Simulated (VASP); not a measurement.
MgSe, 2 atoms in the cell. It takes space group I-4m2 (No. 119, tetragonal). The conventional cell has a = 4.240 Å, b = 4.240 Å, c = 5.901 Å, α = 90.00°, β = 90.00°, γ = 90.00°. Mg (site symmetry -4m2) has 4 Se at 2.58 Å within 3.4 Å. Within 3.4 Å of Se (site symmetry -4m2) lie 4 Mg at 2.58 Å.  This cell differs from its parent crystal: strained cell.

| Item | Value |
| --- | --- |
| Program | VASP 6.6.1 |
| Task | single point |
| Functional | PBEsol |
| Potentials or basis | VASP PAW PBE potentials, release 64 (Mg, Se) |
| Cutoff | 600 eV |
| k mesh | 6 × 6 × 6 |
| Occupations | gaussian, width 0.02 eV |
| Spin | no spin polarisation |
| Dipole correction | no |
| Further INCAR settings | ALGO = Normal; EDIFF = 1e-06; NBANDS = 11 |

Potentials or basis: VASP PAW PBE potentials, release 64 (Mg, Se).

The run is started by

```bash
$ cat potpaw_PBE.64/Mg/POTCAR potpaw_PBE.64/Se/POTCAR > POTCAR
$ mpirun -np 1 vasp_std > vasp.out
```

Hardware: 1 thread of AMD EPYC 7R43 64-Core Processor (Zen 3), on a shared host.

Estimate the wall time of this run.

Run time: 38 s on 1 thread of AMD EPYC 7R43 64-Core Processor (Zen 3), on a shared host, peak memory 0.17 GiB. Counts: scf iterations 12, k points 30.
